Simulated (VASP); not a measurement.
# Cu in VASP: single point with LDA

Aim: the single point of Cu with LDA.

Program: VASP 6.6.1. These are calculated values, not measurements. Logs are shortened: lines on timing, memory, paths and dates and some standing lists are left out, and cuts for length are marked.

## 1. The cell of the first run

The cell holds a slab with vacuum, 21 atoms: a = 3.615 Å, b = 4.427 Å, c = 30.167 Å, α = 90.00°, β = 90.00°, γ = 65.91°.

## 2. Single point, LDA

The input, INCAR:

```
SYSTEM = Cu
PREC = Accurate
ENCUT = 520
EDIFF = 1E-6
ISMEAR = 0
SIGMA = 0.1
LREAL = Auto
LASPH = .True.
NELM = 100
ALGO = Normal
ISIF = 2
LWAVE = .False.
LCHARG = .False.
GGA = CA
NBANDS = 132
ISYM = 0
LUSENCCL = .False.
```

The input, KPOINTS:

```
Automatic mesh
0
Gamma
  12 10 1
  0 0 0
```

The input, POSCAR:

```
Cu
1.0
    3.6150000000      0.0000000000      0.0000000000
    1.8075000000      4.0416928700      0.0000000000
    0.0000000000      0.0000000000     30.1667714800
Cu
21
Direct
    0.0387577487     -0.0793790933      0.2534278207
    0.3395193707      0.3190955146      0.2738332795
    0.6384715931      0.7211189621      0.2971788643
    0.9272680847      0.1438580113      0.3247193522
    0.2246150705      0.5497081298      0.3490817091
    0.5226424576     -0.0461130091      0.3742346931
    0.8178081120      0.3638004381      0.3993308477
    0.1130408378      0.7732569007      0.4245951854
    0.4087392092      0.1821308273      0.4499077405
    0.7047318742      0.5904706141      0.4746292548
    1.0000000000      0.0000000000      0.5000000000
    0.2952681258      0.4095293859      0.5253707452
    0.5912607908      0.8178691727      0.5500922595
    0.8869591622      0.2267430993      0.5754048146
    0.1821918880      0.6361995619      0.6006691523
    0.4773575424      0.0461130091      0.6257653069
    0.7753849295      0.4502918702      0.6509182909
    0.0727319153      0.8561419887      0.6752806478
    0.3615284069      0.2788810379      0.7028211357
    0.6604806293      0.6809044854      0.7261667205
    0.9612422513      0.0793790933      0.7465721793
```

Potentials or basis: VASP PAW LDA potentials, release 64 (Cu).

On the command line:

```sh
$ cat potpaw_LDA.64/Cu/POTCAR > POTCAR
$ mpirun -np 1 vasp_std > vasp.out
```

OUTCAR:

```text
SYSTEM = Cu
   PREC = Accurate
   ENCUT = 520
   EDIFF = 1E-6
   ISMEAR = 0
   LREAL = Auto
   LASPH = .True.
   NELM = 100
   ISIF = 2
   GGA = CA
   ISYM = 0

 ion  position               nearest neighbor table
   1  0.039  0.921  0.253-   4 2.33   3 2.38   3 2.38   2 2.50   2 2.50   2 2.51
   2  0.340  0.319  0.274-   5 2.45   4 2.47   4 2.48   1 2.50   1 2.50   1 2.51   3 2.52   3 2.53
                             3 2.53
   3  0.638  0.721  0.297-   1 2.38   1 2.38   4 2.48   5 2.49   5 2.49   6 2.51   2 2.52   2 2.53
                             2 2.53   4 2.62   4 2.62
   4  0.927  0.144  0.325-   1 2.33   7 2.42   6 2.47   6 2.47   2 2.47   2 2.48   3 2.48   5 2.51
                             5 2.55   5 2.55   3 2.62   3 2.62
   5  0.225  0.550  0.349-   8 2.45   2 2.45   7 2.48   7 2.48   3 2.49   3 2.49   4 2.51   6 2.52
                             4 2.55   4 2.55   6 2.55   6 2.55
   6  0.523  0.954  0.374-   9 2.46   4 2.47   4 2.47   8 2.47   8 2.47   7 2.50   3 2.51   5 2.52
                             5 2.55   5 2.55   7 2.57   7 2.57
   7  0.818  0.364  0.399-   4 2.42  10 2.45   5 2.48   5 2.48   9 2.48   9 2.48   6 2.50   8 2.51
                             6 2.57   8 2.57   6 2.57   8 2.57
   8  0.113  0.773  0.425-   5 2.45  11 2.45  10 2.47  10 2.47   6 2.47   6 2.47   7 2.51   9 2.51
                             9 2.57   9 2.57   7 2.57   7 2.57
   9  0.409  0.182  0.450-  12 2.46   6 2.46  11 2.47  11 2.47   7 2.48   7 2.48  10 2.50   8 2.51
                            10 2.56  10 2.56   8 2.57   8 2.57
  10  0.705  0.590  0.475-   7 2.45  13 2.46   8 2.47   8 2.47  12 2.48  12 2.48   9 2.50  11 2.51
[... 6 lines left out ...]
                            12 2.56  12 2.56  14 2.57  14 2.57
  14  0.887  0.227  0.575-  17 2.45  11 2.45  12 2.47  12 2.47  16 2.47  16 2.47  15 2.51  13 2.51
                            13 2.57  13 2.57  15 2.57  15 2.57
  15  0.182  0.636  0.601-  18 2.42  12 2.45  17 2.48  17 2.48  13 2.48  13 2.48  16 2.50  14 2.51
                            16 2.57  14 2.57  16 2.57  14 2.57
  16  0.477  0.046  0.626-  13 2.46  18 2.47  18 2.47  14 2.47  14 2.47  15 2.50  19 2.51  17 2.52
                            17 2.55  17 2.55  15 2.57  15 2.57
  17  0.775  0.450  0.651-  14 2.45  20 2.45  15 2.48  15 2.48  19 2.49  19 2.49  18 2.51  16 2.52
                            18 2.55  18 2.55  16 2.55  16 2.55
  18  0.073  0.856  0.675-  21 2.33  15 2.42  16 2.47  16 2.47  20 2.47  20 2.48  19 2.48  17 2.51
                            17 2.55  17 2.55  19 2.62  19 2.62
  19  0.362  0.279  0.703-  21 2.38  21 2.38  18 2.48  17 2.49  17 2.49  16 2.51  20 2.52  20 2.53
                            20 2.53  18 2.62  18 2.62
  20  0.660  0.681  0.726-  17 2.45  18 2.47  18 2.48  21 2.50  21 2.50  21 2.51  19 2.52  19 2.53
                            19 2.53
  21  0.961  0.079  0.747-  18 2.33  19 2.38  19 2.38  20 2.50  20 2.50  20 2.51

IMPORTANT INFORMATION: All symmetrisations will be switched off!
NOSYMM: (Re-)initialisation of all symmetry stuff for point group C_1.

----------------------------------------------------------------------------------------

                                     Primitive cell

  volume of cell :     440.7582

  direct lattice vectors                    reciprocal lattice vectors
     3.615000000  0.000000000  0.000000000     0.276625173 -0.123710538  0.000000000
     1.807500000  4.041692870  0.000000000     0.000000000  0.247421076  0.000000000
     0.000000000  0.000000000 30.166771480     0.000000000  0.000000000  0.033149056

  length of vectors
     3.615000000  4.427452711 30.166771480     0.303027694  0.247421076  0.033149056

  position of ions in fractional coordinates (direct lattice)
     0.038757749  0.920620907  0.253427821
     0.339519371  0.319095515  0.273833280
     0.638471593  0.721118962  0.297178864
     0.927268085  0.143858011  0.324719352
     0.224615071  0.549708130  0.349081709
     0.522642458  0.953886991  0.374234693
[... 13 lines left out ...]
     0.660480629  0.680904485  0.726166720
     0.961242251  0.079379093  0.746572179

  ion indices of the primitive-cell ions
   primitive index   ion index
                 1           1
                 2           2
                 3           3
                 4           4
                 5           5
                 6           6
[... 13 lines left out ...]
                20          20
                21          21

----------------------------------------------------------------------------------------

 KPOINTS: Automatic mesh

Automatic generation of k-mesh.
 Grid dimensions read from file:
 generate k-points for:   12   10    1

 Generating k-lattice:
[... 25 lines left out ...]
|        whereas your k-lattice is simple monoclinic.                         |
|                                                                             |
|     Results are often still useful ...                                      |
|                                                                             |
 -----------------------------------------------------------------------------

 WARNING: IBZKPT: internal override: KBLOWUP is changed to .FALSE.
      ... skipping the blow-up phase ...

 Subroutine IBZKPT returns following result:
 ===========================================

 Found     62 irreducible k-points:

 Following reciprocal coordinates:
            Coordinates               Weight
  0.000000  0.000000  0.000000      1.000000
  0.083333  0.000000  0.000000      2.000000
  0.166667  0.000000  0.000000      2.000000
  0.250000  0.000000  0.000000      2.000000
  0.333333  0.000000  0.000000      2.000000
  0.416667  0.000000  0.000000      2.000000
[... 16 lines left out ...]
  0.250000  0.200000  0.000000      2.000000
  0.333333  0.200000  0.000000      2.000000
 [... further k-points ...]
   k-points           NKPTS =     62   k-points in BZ     NKDIM =     62   number of bands    NBANDS=    132
   number of dos      NEDOS =    301   number of ions     NIONS =     21
   total plane-waves  NPLWV = 225792
   dimension x,y,z NGX =    28 NGY =   36 NGZ =  224
   dimension x,y,z NGXF=    56 NGYF=   72 NGZF=  448
   ions per type =              21
   NGX,Y,Z   is equivalent  to a cutoff of  12.88, 13.52, 12.34 a.u.
   NGXF,Y,Z  is equivalent  to a cutoff of  25.75, 27.04, 24.69 a.u.
 SYSTEM =  Cu
   PREC   = accura    normal or accurate (medium, high low for compatibility)
   ISTART =      0    job   : 0-new  1-cont  2-samecut
   ICHARG =      2    charge: 1-file 2-atom 10-const
   ISPIN  =      1    spin polarized calculation?
   LNONCOLLINEAR =      F non collinear calculations
   LSORBIT =      F    spin-orbit coupling
   LASPH  =      T    aspherical Exc in radial PAW
   ENCUT  =  520.0 eV  38.22 Ry    6.18 a.u.   6.72  8.23 56.09*2*pi/ulx,y,z
   NELM   =    100;   NELMIN=  2; NELMDL= -5     # of ELM steps
   EDIFF  = 0.1E-05   stopping-criterion for ELM
   LREAL  =      T    real-space projection
   EDIFFG = 0.1E-04   stopping-criterion for IOM
   NSW    =      0    number of steps for IOM
   IBRION =     -1    ionic relax: 0-MD 1-quasi-New 2-CG
   NFREE  =      0    steps in history (QN), initial steepest desc. (CG)
   ISIF   =      2    stress and relaxation
   ISYM   =      0    0-nonsym 1-usesym 2-fastsym
   POTIM  = 0.5000    time-step for ionic-motion
   TEBEG  =    0.0;   TEEND  =   0.0 temperature during run
   PSTRESS=    0.0 pullay stress
   NELECT =     231.0000    total number of electrons
   NUPDOWN=      -1.0000    fix difference up-down
   EMIN   =  10.00;   EMAX   =-10.00  energy-range for DOS
   EFERMI =   0.00;   METHOD = LEGACY
   ISMEAR =     0;   SIGMA  =   0.10  broadening in eV -4-tet -1-fermi 0-gaus
   EFERMI_NEDOS =   21; number of points for ismear=-14 and -15
   IALGO  =     38    algorithm
   IMIX   =      4    mixing-type and parameters
     AMIX     =   0.40;   BMIX     =  1.00
     AMIX_MAG =   1.60;   BMIX_MAG =  1.00
  volume/ion in A,a.u.               =      20.99       141.64
  Fermi-wavevector in a.u.,A,eV,Ry     =   1.319913  2.494274 23.703670  1.742171
  Thomas-Fermi vector in A             =   2.449777
   LORBIT       =      0    0 simple, 1 ext, 2 COOP (PROOUT), +10 PAW based schemes
   GGA     = CA    functional components
   LHFCALC =     F    Hartree Fock is set to
   AEXX    =    0.0000 exact exchange contribution
   IVDW    =     0    specifies the selected vdW correction
   LEPSILON=     F    determine dielectric tensor
   LRPA    =     F    only Hartree local field effects (RPA)
 non-spin polarized calculation
 Gauss-broadening in eV      SIGMA  =   0.10
  energy-cutoff  :      520.00
  volume of cell :      440.76
 maximum number of plane-waves:     11913
   NGX = 13   NGY = 17   NGZ =113

 number of electron     230.9999973 magnetization

 Free energy of the ion-electron system (eV)
  ---------------------------------------------------
  ext. energy  EPLUGINS =         0.00000000
  ---------------------------------------------------
  free energy    TOTEN  =       -94.81088196 eV

  energy without entropy =      -94.77855956  energy(sigma->0) =      -94.79472076

 E-fermi :   2.1517     XC(G=0):  -7.8111

 val. band max:        2.1475655604   @ k =  -0.2500   0.2000   0.0000
 cond. band min:       2.1678008183   @ k =   0.4167   0.5000   0.0000
 fundamental gap:      0.0202352579
 Fermi energy:         2.1517416024

 k-point     1 :       0.0000    0.0000    0.0000
  band No.  band energies     occupation
      1      -7.5699      2.00000
      2      -7.1370      2.00000
      3      -6.4537      2.00000
      4      -5.5611      2.00000
      5      -4.5404      2.00000
      6      -3.5418      2.00000
[... 3109 lines left out ...]
    126       5.4847      0.00000
    127       5.7659      0.00000

 [... further k-points ...]

 [bands above 127 left out]

------------------------ aborting loop because EDIFF is reached ----------------------------------------

  FORCE on cell =-STRESS in cart. coord.  units (eV):
  Direction    XX          YY          ZZ          XY          YZ          ZX
  --------------------------------------------------------------------------------------
  -------------------------------------------------------------------------------------
  Total       -7.0149885     -9.3410987      1.1093896      0.2959830     -0.0031775     -0.0017524
  in kB      -25.4998193    -33.9553414      4.0326844      1.0759124     -0.0115504     -0.0063699
  external PRESSURE =     -18.4741588 kB  Pullay stress =       0.0000000 kB

 VOLUME and BASIS-vectors are now :
 -----------------------------------------------------------------------------
  energy-cutoff  :      520.00
  volume of cell :      440.76
      direct lattice vectors                 reciprocal lattice vectors
     3.615000000  0.000000000  0.000000000     0.276625173 -0.123710538  0.000000000
     1.807500000  4.041692870  0.000000000     0.000000000  0.247421076  0.000000000
     0.000000000  0.000000000 30.166771480     0.000000000  0.000000000  0.033149056

 POSITION                                       TOTAL-FORCE (eV/Angst)
 -----------------------------------------------------------------------------------
      1.80413      3.72087      7.64510         0.000794      0.003063     -0.055449
      1.80413      1.28969      8.26067         0.000001      0.005128     -0.026709
      3.61150      2.91454      8.96493        -0.000986     -0.005931      0.000136
      3.61210      0.58143      9.79573         0.000248     -0.004245      0.005016
      1.80558      2.22175     10.53067         0.000073     -0.000115     -0.002408
      3.61350      3.85532     11.28945        -0.000299      0.001310     -0.004395
[... 13 lines left out ...]
      3.61837      2.75201     21.90611        -0.000001     -0.005133      0.026686
      3.61837      0.32083     22.52167        -0.000794     -0.003064      0.055447
 -----------------------------------------------------------------------------------
    total drift:                               -0.000000      0.000001      0.000098

  FREE ENERGIE OF THE ION-ELECTRON SYSTEM (eV)
  ---------------------------------------------------
  free  energy   TOTEN  =       -94.8108819552 eV

  energy  without entropy=      -94.7785595610  energy(sigma->0) =      -94.79472076
```

Wall time 8.1 min (1 × NVIDIA H100 80GB with 1 thread of Intel Xeon 8481C, shared host); peak memory 2.8 GiB.

Results:

| Quantity | Value |
| --- | --- |
| Free energy | -94.8109 eV |
| Largest force | 0.056 eV/Å |
| Band gap on the k mesh | zero (an odd number of electrons rules out a gap without spin polarisation) |

Forces on the atoms (eV/Å):
```
Cu   0.001  0.003 -0.055
Cu   0.000  0.005 -0.027
Cu  -0.001 -0.006  0.000
Cu   0.000 -0.004  0.005
Cu   0.000  0.000 -0.002
Cu   0.000  0.001 -0.004
Cu   0.000 -0.001  0.000
Cu   0.000 -0.001 -0.001
Cu   0.000  0.001 -0.002
Cu   0.000 -0.001  0.000
Cu   0.000  0.000  0.000
Cu   0.000  0.001  0.000
Cu   0.000 -0.001  0.002
Cu   0.000  0.001  0.001
Cu   0.000  0.001  0.000
Cu   0.000 -0.001  0.004
Cu   0.000  0.000  0.002
Cu   0.000  0.004 -0.005
Cu   0.001  0.006  0.000
Cu   0.000 -0.005  0.027
Cu  -0.001 -0.003  0.055
```

Caveat: there is no dipole correction, which matters where the two faces differ.

The gap in the log of VASP goes by the Fermi energy; the results here count the filled bands.